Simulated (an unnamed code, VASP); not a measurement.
## Zr: VASP beside the unnamed code

```
CELL_PARAMETERS angstrom
3.24689 0.00000 0.00000
-1.62345 2.81189 0.00000
0.00000 0.00000 10.67261
ATOMIC_POSITIONS crystal
Zr 0.00000 0.00000 0.00000
Zr 0.00000 0.00000 0.50000
Zr 0.33333 0.66667 0.25000
Zr 0.66667 0.33333 0.75000
```

Alike in both runs: task single point; functional LDA; k mesh 13 × 13 × 4; occupations fermi-dirac, width 0.1 eV; no spin polarisation.

|  | VASP | unnamed code |
| --- | --- | --- |
| version | VASP 6.6.1 | unnamed code |
| potentials or method | VASP PAW LDA potentials, release 64 (Zr_sv), cutoff 520 eV | plane waves (420 eV) with PAW, scalar-relativistic |
| valence electrons in the cell | 48 | 48 |

|  | VASP | unnamed code | unnamed code less VASP |
| --- | --- | --- | --- |
| pressure (GPa) | -9.4 | -9.4 | -0.07 |
| traceless stress, the component that is largest in VASP (GPa) | -0.62 | -0.65 | -0.022 |

LDA's correlation is that of Perdew and Zunger in VASP and of Perdew and Wang (1992) in the unnamed code.
